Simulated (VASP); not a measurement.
The system is HfO2, a slab with vacuum.

```
CELL_PARAMETERS angstrom
3.23213 0.00000 0.00000
-1.61606 2.79911 0.00000
0.00000 0.00000 29.27600
ATOMIC_POSITIONS crystal
Hf 0.00000 0.00000 0.30742
O 0.33333 0.66667 0.34020
O 0.66667 0.33333 0.27464
```

Base run:

| Quantity | Value |
| --- | --- |
| Program | VASP 6.6.1 |
| Functional | r2SCAN |
| Potentials or basis | VASP PAW PBE potentials, release 64 (Hf_pv, O) |
| Cutoff | 520 eV |
| k mesh | 9 × 9 × 1 |
| Occupations | gaussian, width 0.01 eV |
| Spin | no spin polarisation |

Its results: band gap on the k mesh 5.53 eV (least direct gap 5.73 eV); largest force 0.216 eV/Å.

Task: The run is repeated on the same cell with these changes: functional from r2SCAN to PBE; further incar settings from ALGO = Normal; EDIFF = 1e-07; NBANDS = 18 to ALGO = Normal; EDIFF = 1e-06; NBANDS = 18. What comes out?

Result: Band gap on the k mesh 4.98 eV (least direct gap 5.18 eV); largest force 0.138 eV/Å.

Caveats: spin-orbit coupling is left out, which moves the levels of the heavy elements; the PAW data sets were made with another functional, which shifts forces and pressure a little (at least some runs).

A k mesh can miss the band edges.

Wall time of the runs with 3 atoms in the input: PBE single point, 43 s; r2SCAN single point, 3.5 min. They ran on one MPI rank of Intel Xeon 6975P-C (Granite Rapids). Launch command: `mpirun -np 1 vasp_std > vasp.out`. Each time covers all that its run computed. The hosts were shared with other jobs, which can slow a run.
